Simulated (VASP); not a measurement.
Write the native input for VASP 6.6.1 that does the following.

```yaml
Task: single point
Functional: r2SCANh
Potentials_or_basis: VASP PAW PBE potentials, release 64 (Ba_sv, Ti_sv, O)
Cutoff: 580 eV
k_mesh: 4 × 4 × 4
Occupations: gaussian, width 0.01 eV
Spin: no spin polarisation
Dipole_correction: no
Grid_for_exact_exchange_PRECFOCK: Normal
Further_INCAR_settings: ALGO = Normal; EDIFF = 1e-06; NBANDS = 28
Share_of_exact_exchange: 0.1
```

BaTiO3:

```
CELL_PARAMETERS angstrom
3.97237 0.00000 0.00000
0.00000 3.97237 0.00000
0.00000 0.00000 4.11223
ATOMIC_POSITIONS crystal
Ba 0.00000 0.00000 0.99564
Ti 0.50000 0.50000 0.47753
O 0.50000 0.50000 0.03455
O 0.50000 0.00000 0.51764
O 0.00000 0.50000 0.51764
```

These files were run (other wordings do the same):

POSCAR

```
BaTiO3
1.0
    3.9723652307      0.0000000000      0.0000000000
    0.0000000000      3.9723652307      0.0000000000
    0.0000000000      0.0000000000      4.1122285344
Ba Ti O
1 1 3
Direct
    0.0000000000      0.0000000000     -0.0043576122
    0.5000000000      0.5000000000      0.4775258109
    0.5000000000      0.5000000000      0.0345450333
    0.5000000000      0.0000000000      0.5176433840
    0.0000000000      0.5000000000      0.5176433840
```

INCAR.step1

```
ALGO = Normal
EDIFF = 1E-5
ENCUT = 580
GGA = PE
GGA_COMPAT = F
ISIF = 2
ISMEAR = 0
KPAR = 4
LASPH = T
LCHARG = F
LREAL = F
LWAVE = T
NBANDS = 28
NELM = 120
PREC = Accurate
SIGMA = 0.01
```

INCAR.step2

```
AEXX = 0.1
ALGO = Normal
EDIFF = 1E-6
ENCUT = 580
GGA_COMPAT = F
ISIF = 2
ISMEAR = 0
ISTART = 1
KPAR = 4
LASPH = T
LCHARG = F
LHFCALC = T
LMIXTAU = T
LREAL = F
LWAVE = F
METAGGA = R2SCAN
NBANDS = 28
NELM = 120
PREC = Accurate
PRECFOCK = Normal
SIGMA = 0.01
```

KPOINTS

```
k-points
0
Gamma
  4 4 4
```

Potentials or basis: VASP PAW PBE potentials, release 64 (Ba_sv, Ti_sv, O).

The run is started by

```console
$ cat potpaw_PBE.64/Ba_sv/POTCAR potpaw_PBE.64/Ti_sv/POTCAR potpaw_PBE.64/O/POTCAR > POTCAR
$ cp INCAR.step1 INCAR
$ mpirun -np 4 vasp_std > vasp.out
$ cp INCAR.step2 INCAR
$ mpirun -np 4 vasp_std > vasp.out
```

Results of the run:

The pressure is 0.2 GPa and the largest force is 0.024 eV/Å. The band gap on the k mesh is 3.04 eV (least direct gap 3.53 eV).

Caveat: the PAW data sets were made with another functional, which shifts forces and pressure a little; spin-orbit coupling is left out, which moves the levels of the heavy elements.

Wall time 50 min on 4 MPI ranks on AMD EPYC 7R43 64-Core Processor (Zen 3), on a shared host, peak memory 0.21 GiB a rank.
